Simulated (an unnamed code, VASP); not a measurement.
**Be2SbCl in VASP and in the unnamed code**

INCAR

```
ALGO = Normal
EDIFF = 1E-6
EDIFFG = -0.04
ENCUT = 600
GGA = PE
IBRION = 2
ISIF = 3
ISMEAR = 0
LASPH = T
LCHARG = F
LREAL = F
LWAVE = F
NELM = 60
NSW = 90
PREC = Accurate
SIGMA = 0.1
```

KPOINTS

```
k-points
0
Gamma
  6 6 4
```

POSCAR

```
Be2SbCl
1.0
    4.0095241400      0.0000000000      0.0000000000
   -2.0047620700      3.4723497600      0.0000000000
    0.0000000000      0.0000000000      5.7152010300
Be Sb Cl
2 1 1
Direct
    0.3333333300      0.6666666700      0.0000000000
    0.6666666700      0.3333333300      0.0000000000
    0.0000000000      0.0000000000      0.0000000000
    0.0000000000      0.0000000000      0.5000000000
```

Input for the unnamed code:

```yaml
crystal:
  lattice:
    - [4.00952414, 0.0, 0.0]
    - [-2.00476207, 3.47234976, 0.0]
    - [0.0, 0.0, 5.71520103]
  atoms:
    - { symbol: Be, position: [0.33333333, 0.66666667, 0.0] }
    - { symbol: Be, position: [0.66666667, 0.33333333, 0.0] }
    - { symbol: Sb, position: [0.0, 0.0, 0.0] }
    - { symbol: Cl, position: [0.0, 0.0, 0.5] }
basis:
  ecutwfc: 420
kpoints:
  mp_grid: { grid: [6, 6, 4] }
hamiltonian:
  xc: pbe
scf:
  occupations: { method: gaussian, width: 0.1 }
  lower_state_search: "off"
output:
  forces: true
  stress: true
  eigenvalues: true
relax:
  adjacent_minimum: "off"
  f_tol: 0.04
  max_steps: 70
  cell: { stress_tol: 0.4 }
```

Alike in both runs: task relaxation of cell and atoms; functional PBE; k mesh 6 × 6 × 4; occupations gaussian, width 0.1 eV; no spin polarisation.

|  | VASP | unnamed code |
| --- | --- | --- |
| version | VASP 6.6.1 | unnamed code |
| potentials or method | VASP PAW PBE potentials, release 64 (Be, Sb, Cl), cutoff 600 eV | scalar-relativistic, plane waves, PAW |
| valence electrons in the cell | 16 | 26 |

```csv
,VASP,unnamed code,unnamed code less VASP
"gap on the k mesh at the Fermi level, each at its own relaxed structure (eV)",none,none,-
relaxed volume (Å³/atom),22.97,22.85,-0.118
relaxed cell length with the largest relative difference (Å),4.319,4.311,-0.0076
```

A gap of «none» marks a metal or a gap that the smearing closes. VASP's potentials hold 16 valence electrons a cell and the unnamed code's 26, so a difference there can come from the potentials and not from the codes.

Spin-orbit coupling is off throughout. Noted on VASP's run: the volume moved by over 15 %.

Cost of the runs:

|  | VASP | unnamed code |
| --- | --- | --- |
| wall time | not given | 7.8 s |
| run on | 1 core | 1 thread |
| processor | Intel Xeon Platinum 8375C (Ice Lake) | Arm Neoverse V2 |
| launch command | `mpirun -np 1 vasp_std > vasp.out` | `dft run input.yaml --threads 1 --pin off --max-ram 2048MiB --backend cpu --events-out ev --progress --plain --runs-dir out` |

Each time is that of a single run on a host shared with other jobs, which can slow it. The unnamed code's time covers its whole relaxation, of 4 steps. The unnamed code was a development build. These times show the scale of the cost.
